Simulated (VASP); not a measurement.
A run of VASP 6.6.1 is set up as follows.

INCAR

```
PREC = Accurate ; ENCUT = 500
EDIFF = 1E-6 ; ISMEAR = -1
SIGMA = 0.1 ; LREAL = False
LASPH = True ; NELM = 120
ALGO = Normal ; ISIF = 2
LWAVE = False ; LCHARG = False
GGA = PE ; NBANDS = 42
GGA_COMPAT = False
```

File KPOINTS:

```
regular mesh
0
Gamma
  4 4 2
```

POSCAR

```
Ga2I
1.0
    4.1613300000      0.0000000000      0.0000000000
    0.0000000000      4.1613300000      0.0000000000
    0.0000000000      0.0000000000      8.5229660000
Ga I
4 2
Direct
    0.0000000000      0.5000000000      0.3300000000
    0.5000000000      0.0000000000      0.6700000000
    0.0000000000      0.0000000000      0.0000000000
    0.5000000000      0.5000000000      0.0000000000
    0.0000000000      0.5000000000      0.7350000000
    0.5000000000      0.0000000000      0.2650000000
```

Potentials or basis: VASP PAW PBE potentials, release 64 (Ga_d, I).

Launch:

```console
$ cat potpaw_PBE.64/Ga_d/POTCAR potpaw_PBE.64/I/POTCAR > POTCAR
$ mpirun -np 1 vasp_std > vasp.out
```

Problem. Estimate the largest force.

Solution. 1.473 eV/Å.

Problem. Predict the pressure.

Solution. 9.3 GPa.

Problem. Predict the band gap on the k mesh.

Solution. Zero (bands 33 and 34 overlap by 2.07 eV).

Forces in eV/Å, atoms in the order of the input:
```
Ga   0.000  0.000  0.114
Ga   0.000  0.000 -0.114
Ga   0.000  0.000  0.000
Ga   0.000  0.000  0.000
I    0.000  0.000 -1.473
I    0.000  0.000  1.473
```

Caveat: the k points lie up to 0.38 Å⁻¹ apart, too coarse for converged energies and pressures of a metal; spin-orbit coupling is left out, which moves the levels of the heavy elements; forces of over 1 eV/Å act on the atoms, so gaps and moduli don't describe the material at rest.

Run time: the PBE single point behind this (6 atoms in its input) took 84 s (wall time) on one MPI rank of Intel Xeon 8481C. The host was shared, so the time is rough.
